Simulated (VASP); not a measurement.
**Rb2V: single point with PBE**

Rb2V:

```
CELL_PARAMETERS angstrom
7.78322 0.00000 0.00000
0.00000 7.78322 0.00000
0.00000 0.00000 7.78322
ATOMIC_POSITIONS crystal
Rb 0.25000 0.25000 0.25000
Rb 0.25000 0.75000 0.75000
Rb 0.75000 0.75000 0.25000
Rb 0.75000 0.25000 0.75000
V 0.00000 0.00000 0.00000
V 0.50000 0.50000 0.50000
```

```yaml
Program: VASP 6.6.1
Task: single point
Functional: PBE
Potentials_or_basis: VASP PAW PBE potentials, release 64 (Rb_sv, V_sv)
Cutoff: 520 eV
k_mesh: 4 × 4 × 4
Occupations: gaussian, width 0.1 eV
Spin: collinear spin, ferromagnetic start
Starting_moments: "[0.12, 0.12, 0.12, 0.12, 3.53, 3.53] μB"
Dipole_correction: no
Further_INCAR_settings: ALGO = Normal; EDIFF = 1e-06; NBANDS = 44
```

```yaml
Pressure: 0.1 GPa
Band_gap_on_the_k_mesh: zero (filled and empty bands overlap)
Net_moment: 10.02 μB per cell
Site_moments: Rb +0.04; V +3.30 μB
Valence_electrons_inside_the_program's_atomic_spheres: Rb 7.30; V 11.45
```

Levels at points of the mesh, in eV from the Fermi level:
Spin up:
```tsv
k point	band 33	band 34	band 35	band 36	band 37	band 38	band 39	band 40
(0.00, 0.00, 0.00)	-0.28	0.04	0.04	0.04	0.18	0.18	0.18	0.80
(0.50, 0.00, 0.00)	-0.18	-0.18	-0.15	-0.15	0.43	0.43	1.01	1.01
(0.50, 0.50, 0.00)	-0.23	-0.23	-0.05	-0.05	-0.01	-0.01	1.08	1.08
(0.50, 0.50, 0.50)	-0.18	-0.18	-0.15	-0.15	0.12	0.12	0.12	0.61
```
Spin down:
| k point | band 23 | band 24 | band 25 | band 26 | band 27 | band 28 | band 29 | band 30 |
| --- | --- | --- | --- | --- | --- | --- | --- | --- |
| (0.00, 0.00, 0.00) | -12.62 | -12.62 | -1.72 | 0.33 | 0.80 | 0.80 | 0.80 | 1.42 |
| (0.50, 0.00, 0.00) | -12.63 | -12.63 | -1.02 | -1.02 | 1.11 | 1.11 | 1.24 | 1.24 |
| (0.50, 0.50, 0.00) | -12.63 | -12.63 | -0.67 | -0.67 | 0.08 | 0.08 | 1.59 | 1.59 |
| (0.50, 0.50, 0.50) | -12.63 | -12.63 | -0.73 | -0.03 | 0.44 | 0.44 | 0.44 | 0.87 |

Run time: 7.3 min on 1 thread of Intel(R) Xeon(R) Processor (Emerald Rapids), with other jobs on the host, peak memory 0.84 GiB.
